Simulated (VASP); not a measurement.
The system is Si4B.

```xyz
5
Lattice="4.8548 0.0000 0.0000 0.0000 4.8548 0.0000 0.0000 0.0000 3.2471" Properties=species:S:1:pos:R:3 pbc="T T T"
Si    2.4274    0.0000    0.0000
Si    0.0000    2.4274    0.0000
Si    2.4274    2.4274    1.6236
Si    0.0000    0.0000    0.0000
B     2.4274    2.4274    0.0000
```

The cell was generated, and may not be a known phase.

| Property | Result |
| --- | --- |
| Program | VASP 6.6.1 |
| Task | relaxation of cell and atoms |
| Functional | PBE |
| Potentials or basis | VASP PAW PBE potentials, release 64 (Si, B) |
| Cutoff | 500 eV |
| k mesh | 4 × 4 × 5 |
| Occupations | gaussian, width 0.2 eV |
| Spin | no spin polarisation |

At the start: pressure 13.0 GPa; volume 15.31 Å³/atom.

Question: How do energy, volume and symmetry change on relaxing?

Answer: Over 8 steps the energy falls by 301.7 meV/atom and the volume is 16.45 Å³/atom (+7.5 %); space group P4/mmm (No. 123, to 0.1 Å) before and after.

The path:
```tsv
step	energy change (eV)	largest force (eV/Å)	pressure (GPa)	volume (Å³)
1	0.0000	0.0000	12.96	76.53
2	-1.3299	0.0000	-6.12	89.43
3	-1.3871	0.0000	-2.45	85.10
4	-1.4261	0.0000	-4.16	86.75
5	-1.5016	0.0000	0.59	81.97
6	-1.5061	0.0000	-0.45	82.76
7	-1.5062	0.0000	-0.55	82.84
8	-1.5083	0.0000	0.02	82.27
```

Final structure:
```
Si B
1.0
     4.65004    0.00000    0.00000
     0.00000    4.65004    0.00000
     0.00000    0.00000    3.80490
Si B
4 1
Direct
  0.50000 0.00000 0.00000
  0.00000 0.50000 0.00000
  0.50000 0.50000 0.50000
  0.00000 0.00000 0.00000
  0.50000 0.50000 0.00000
```

Caveat: the k points lie up to 0.34 Å⁻¹ apart in the final cell, too coarse for converged energies and pressures of a metal; a cell axis changed by over 15 % at a fixed basis, so the end point is rough; an odd number of electrons without spin polarisation forces a metal; a magnetic or distorted state may lie lower.

The PBE cell relaxation behind this (5 atoms in its input) took 42 s of wall time on one MPI rank of Intel Xeon 8481C. Command: `mpirun -np 1 vasp_std > vasp.out`. The host was shared with other jobs, which can slow a run.
